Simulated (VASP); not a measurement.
A run of VASP 6.6.1 is set up as follows.

Contents of INCAR:

```
SYSTEM = Al
  PREC = Accurate
  ENCUT = 500
  EDIFF = 1E-6
  ISMEAR = 1
  SIGMA = 0.1
  LREAL = .False.
  LASPH = .True.
  NELM = 120
  ALGO = Normal
  ISIF = 2
  LWAVE = .False.
  LCHARG = .False.
  GGA = PS
  NBANDS = 10
  GGA_COMPAT = .False.
```

The input KPOINTS:

```
Automatic mesh
0
Gamma
  18 18 9
  0 0 0
```

File POSCAR:

```
Al
1.0
    2.8486105811      0.0000002924      0.0000000000
   -1.4243055437      2.4669689825      0.0000000000
    0.0000000000      0.0000000000      4.6441161656
Al
2
Direct
    0.6666666667      0.3333333333      0.7500000000
    0.3333333333      0.6666666667      0.2500000000
```

Potentials or basis: VASP PAW PBE potentials, release 64 (Al).

Command:

```sh
$ cat potpaw_PBE.64/Al/POTCAR > POTCAR
$ mpirun -np 1 vasp_std > vasp.out
```

(1) Predict the pressure.

(2) Predict the band gap on the k mesh.

## Answers

(1) 0.1 GPa.

(2) zero (bands 3 and 4 overlap by 6.48 eV).

Caveat: the PAW data sets were made with another functional, which shifts forces and pressure a little.

The PBEsol single point behind this (2 atoms in its input) took 27 s of wall time on one MPI rank of Intel Xeon (Emerald Rapids). The host was shared with other jobs.
